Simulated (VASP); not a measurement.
# C2SO2 in VASP: further runs, part 2 of 2

VASP 6.6.1.

**5. Single point, LDA**

This run uses another cell than the first one, of 28.20 Å³/atom, 2.224 times its volume.

The input, INCAR:

```
ALGO = Normal
EDIFF = 1E-6
ENCUT = 520
GGA_COMPAT = False
ISIF = 2
ISMEAR = -1
LASPH = True
LCHARG = False
LREAL = False
LWAVE = False
NBANDS = 52
NELM = 120
PREC = Accurate
SIGMA = 0.02
```

The input, KPOINTS:

```
k-points
0
Gamma
  1 1 1
```

The input, POSCAR:

```
C2SO2
1.0
    7.5066610000      0.0000000000      0.0000000000
    0.0000000000      7.5066610000      0.0000000000
    0.0000000000      0.0000000000      7.5066610000
O C S
6 6 3
Direct
    0.7936018424      0.6485173634      0.1535569543
   -0.0639565314      1.0058932993      0.5827491078
    0.1238366832      0.2832550984      0.6271363526
    0.7944544185      0.4948005511      0.6723362091
    0.8047919042      0.1902710140      0.7829313193
    0.3069540505      0.1133393396      0.3262569070
    0.7208397981      0.5516300789      0.2415188324
    0.0089387279      0.8623541146      0.6021452148
    0.1975845186      0.3175313232      0.7612572354
    0.8501915832      0.4818520511      0.5187259688
    0.6554711875      0.1573535824      0.7687572411
    0.2872382275      0.0498490607      0.1958660448
    0.5790190872      0.4284727924      0.3280153453
    0.1570738308      0.7027491983      0.6404978192
    0.2985481827      0.3715233710      0.9594545431
```

Potentials or basis: VASP PAW LDA potentials, release 64 (O, C, S).

Launch:

```
> cat potpaw_LDA.64/O/POTCAR potpaw_LDA.64/C/POTCAR potpaw_LDA.64/S/POTCAR > POTCAR
> mpirun -np 1 vasp_gam > vasp.out
```

OUTCAR:

```text
EDIFF = 1E-6
   ENCUT = 520
   ISIF = 2
   ISMEAR = -1
   LASPH = True
   LREAL = False
   NELM = 120
   PREC = Accurate

 ion  position               nearest neighbor table
   1  0.794  0.649  0.154-   7 1.12
   2  0.936  0.006  0.583-   8 1.22
   3  0.124  0.283  0.627-   9 1.18
   4  0.794  0.495  0.672-  10 1.23
   5  0.805  0.190  0.783-  11 1.15
   6  0.307  0.113  0.326-  12 1.10
   7  0.721  0.552  0.242-   1 1.12  13 1.55
   8  0.009  0.862  0.602-   2 1.22  14 1.66
   9  0.198  0.318  0.761-   3 1.18  15 1.72
  10  0.850  0.482  0.519-   4 1.23
  11  0.655  0.157  0.769-   5 1.15
  12  0.287  0.050  0.196-   6 1.10
  13  0.579  0.428  0.328-   7 1.55
  14  0.157  0.703  0.640-   8 1.66
  15  0.299  0.372  0.959-   9 1.72

  LATTYP: Found a simple cubic cell.
 ALAT       =     7.5066610000

  Lattice vectors:

[... 239 lines left out ...]
     51       1.9858      0.00000
 [bands above 51 left out]

------------------------ aborting loop because EDIFF is reached ----------------------------------------

  FORCE on cell =-STRESS in cart. coord.  units (eV):
  Direction    XX          YY          ZZ          XY          YZ          ZX
  --------------------------------------------------------------------------------------
  -------------------------------------------------------------------------------------
  Total       -5.4033740     -1.4542530     -7.4117658      6.5315115     -1.0841964     -3.4127848
  in kB      -20.4661049     -5.5082055    -28.0731960     24.7390984     -4.1065596    -12.9264444
  external PRESSURE =     -18.0158355 kB  Pullay stress =       0.0000000 kB

 VOLUME and BASIS-vectors are now :
 -----------------------------------------------------------------------------
  energy-cutoff  :      520.00
  volume of cell :      423.00
      direct lattice vectors                 reciprocal lattice vectors
     7.506661000  0.000000000  0.000000000     0.133215021  0.000000000  0.000000000
     0.000000000  7.506661000  0.000000000     0.000000000  0.133215021  0.000000000
     0.000000000  0.000000000  7.506661000     0.000000000  0.000000000  0.133215021

 POSITION                                       TOTAL-FORCE (eV/Angst)
 -----------------------------------------------------------------------------------
      5.95730      4.86820      1.15270         3.043042      2.900938     -2.210472
      7.02656      0.04424      4.37450         1.705250     -4.867704     -0.233096
      0.92960      2.12630      4.70770         1.060615      0.347256      1.400697
      5.96370      3.71430      5.04700         2.177509     -0.198219     -6.534935
      6.04130      1.42830      5.87720        -2.406639     -0.339614      0.716936
      2.30420      0.85080      2.44910         0.739332      2.250613      4.705157
      5.41110      4.14090      1.81300        -3.149719     -2.365138      1.263073
      0.06710      6.47340      4.52010         1.866669      1.570416      0.265629
      1.48320      2.38360      5.71450         1.267276      0.845091      2.993196
      6.38210      3.61710      3.89390        -1.580519      0.809462      7.057746
      4.92040      1.18120      5.77080         1.790428      0.410648      0.218975
      2.15620      0.37420      1.47030        -0.732816     -2.410538     -4.642100
      4.34650      3.21640      2.46230        -0.854058     -0.697962      0.106110
      1.17910      5.27530      4.80800        -2.819324      2.855476     -0.704320
      2.24110      2.78890      7.20230        -2.107046     -1.110723     -4.402597
 -----------------------------------------------------------------------------------
    total drift:                               -0.000165     -0.002406      0.000654

  FREE ENERGIE OF THE ION-ELECTRON SYSTEM (eV)
  ---------------------------------------------------
  free  energy   TOTEN  =      -108.4317944732 eV

  energy  without entropy=     -108.4317944732  energy(sigma->0) =     -108.43179447
```

OSZICAR:

```text
N       E                     dE             d eps       ncg     rms          rms(c)
DAV:   1     0.720469814176E+03    0.72047E+03   -0.38411E+04   104   0.131E+03
DAV:   2    -0.258921050781E+02   -0.74636E+03   -0.71212E+03   136   0.306E+02
DAV:   3    -0.112138126075E+03   -0.86246E+02   -0.85408E+02   128   0.113E+02
DAV:   4    -0.114575855301E+03   -0.24377E+01   -0.24040E+01   136   0.205E+01
DAV:   5    -0.114634211516E+03   -0.58356E-01   -0.57957E-01   136   0.299E+00    0.276E+01
DAV:   6    -0.109560068907E+03    0.50741E+01   -0.17089E+01   116   0.228E+01    0.137E+01
DAV:   7    -0.108672562871E+03    0.88751E+00   -0.24862E+00   128   0.979E+00    0.906E+00
DAV:   8    -0.108465013660E+03    0.20755E+00   -0.14020E+00   120   0.507E+00    0.181E+00
DAV:   9    -0.108431095925E+03    0.33918E-01   -0.14007E-01   124   0.210E+00    0.850E-01
DAV:  10    -0.108431355220E+03   -0.25930E-03   -0.60053E-02   120   0.103E+00    0.481E-01
DAV:  11    -0.108431109276E+03    0.24594E-03   -0.43685E-03   136   0.373E-01    0.184E-01
DAV:  12    -0.108431389847E+03   -0.28057E-03   -0.99244E-04   120   0.151E-01    0.921E-02
DAV:  13    -0.108431657948E+03   -0.26810E-03   -0.18475E-04   144   0.620E-02    0.202E-02
DAV:  14    -0.108431729358E+03   -0.71410E-04   -0.35325E-05   144   0.322E-02    0.154E-02
DAV:  15    -0.108431784841E+03   -0.55483E-04   -0.29843E-05   128   0.273E-02    0.156E-02
DAV:  16    -0.108431793896E+03   -0.90550E-05   -0.11065E-05   136   0.143E-02    0.848E-03
DAV:  17    -0.108431794473E+03   -0.57719E-06   -0.68841E-07    72   0.476E-03
   1 F= -.10843179E+03 E0= -.10843179E+03  d E =-.180892E-10
```

stdout:

```text
POSCAR found type information on POSCAR O C S
 POSCAR found :  3 types and      15 ions
 scaLAPACK will be used
 LDA part: xc-table for (Slater(with rela. corr.)+CA(PZ))
 , standard interpolation
 POSCAR, INCAR and KPOINTS ok, starting setup
 FFT: planning ... GRIDC
 FFT: planning ... GRID_SOFT
 FFT: planning ... GRID
 WAVECAR not read
 entering main loop
```

Wall time 46 s (1 thread of Intel Xeon 8259CL, shared host); peak memory 0.31 GiB.

Results:

* Free energy: -108.4318 eV
* Pressure: -1.8 GPa
* Largest force: 7.278 eV/Å
* Band gap on the k mesh: 3.40 eV

Forces in eV/Å, atoms in the order of the input:
```
O    3.043  2.901 -2.210
O    1.705 -4.868 -0.233
O    1.061  0.347  1.401
O    2.178 -0.198 -6.535
O   -2.407 -0.340  0.717
O    0.739  2.251  4.705
C   -3.150 -2.365  1.263
C    1.867  1.570  0.266
C    1.267  0.845  2.993
C   -1.581  0.809  7.058
C    1.790  0.411  0.219
C   -0.733 -2.411 -4.642
S   -0.854 -0.698  0.106
S   -2.819  2.855 -0.704
S   -2.107 -1.111 -4.403
```

Stress tensor (GPa, compression positive):
```
-2.05  2.47 -1.29
 2.47 -0.55 -0.41
-1.29 -0.41 -2.81
```

Caveat: the k points lie up to 0.84 Å⁻¹ apart.

**6. The runs side by side**

```tsv
cell	gap on the mesh (eV)	pressure (GPa)	largest force (eV/Å)
a = 5.751 Å, 15 atoms	2.14	22.7	8.43
a = 6.383 Å, 15 atoms	2.83	5.1	9.12
a = 7.507 Å, 15 atoms	3.40	-1.8	7.28
```

Alike in all rows: task single point; level LDA; potentials or basis VASP PAW LDA potentials, release 64 (O, C, S); no spin polarisation; k mesh 1 × 1 × 1; cutoff (eV) 520; smearing fermi-dirac 0.02 eV.

Caveats: all runs use coarse meshes.

Absolute energies hang on the potentials; compare differences alone.
